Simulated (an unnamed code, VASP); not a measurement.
**One calculation of LuH2, two programs**

```
CELL_PARAMETERS angstrom
0.00000 2.47120 2.47120
2.47120 0.00000 2.47120
2.47120 2.47120 0.00000
ATOMIC_POSITIONS crystal
Lu 0.00000 0.00000 0.00000
H 0.25000 0.25000 0.25000
H 0.75000 0.75000 0.75000
```

Alike in both runs: functional BLYP; dispersion D3(BJ); k mesh 11 × 11 × 11; occupations gaussian, width 0.1 eV; no spin polarisation.

The unnamed code relaxed the structure, and its values are those at the end. VASP's run is a single point on that final structure, the one shown.

|  | VASP | unnamed code |
| --- | --- | --- |
| version | VASP 6.6.1 | unnamed code |
| potentials or method | VASP PAW PBE potentials, release 64 (Lu, H), cutoff 520 eV | plane waves, PAW |
| valence electrons in the cell | 27 | 27 |

VASP gave:

| Quantity | Value |
| --- | --- |
| pressure (GPa) | 0.6 |

Q: Estimate the unnamed code's values.

A: Pressure (GPa): 0.0.

VASP's potentials were made for PBE, not for BLYP.

Spin-orbit coupling is off throughout.
